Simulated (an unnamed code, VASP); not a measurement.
**Two plane-wave programs on CsCl**

```
CELL_PARAMETERS angstrom
4.20000 0.00000 0.00000
0.00000 4.20000 0.00000
0.00000 0.00000 4.20000
ATOMIC_POSITIONS crystal
Cs 0.00825 0.00825 0.00825
Cl 0.50000 0.50000 0.50000
```

Alike in both runs: task single point; functional PBE; k mesh 4 × 4 × 4; occupations fermi-dirac, width 0.05 eV; no spin polarisation.

|  | VASP | unnamed code |
| --- | --- | --- |
| version | VASP 6.6.1 | unnamed-code development build |
| potentials or method | VASP PAW PBE potentials, release 64 (Cs_sv, Cl), cutoff 520 eV | plane waves, PAW datasets (generated hard set |
| valence electrons in the cell | 16 | 26 |

The unnamed code gave:

* gap on the k mesh at the Fermi level (eV): 5.02
* least direct gap on the mesh (eV): 5.02
* rms of the force components (eV/Å): 0.020

Task: Which values does VASP return?

Result: gap on the k mesh at the Fermi level (eV): 5.02; least direct gap on the mesh (eV): 5.02; rms of the force components (eV/Å): 0.021.

Atom by atom the forces differ by 0.001 eV/Å (rms over components). VASP's potentials hold 16 valence electrons a cell and the unnamed code's 26, so a difference there can come from the potentials and not from the codes. The unnamed code's warnings: cutoff auto derived.

Spin-orbit coupling is off throughout.

Wall times: unnamed code, 4.2 s on one thread (processor not recorded). The times give a sense of scale, and aren't a controlled comparison. The hosts were shared with other jobs.
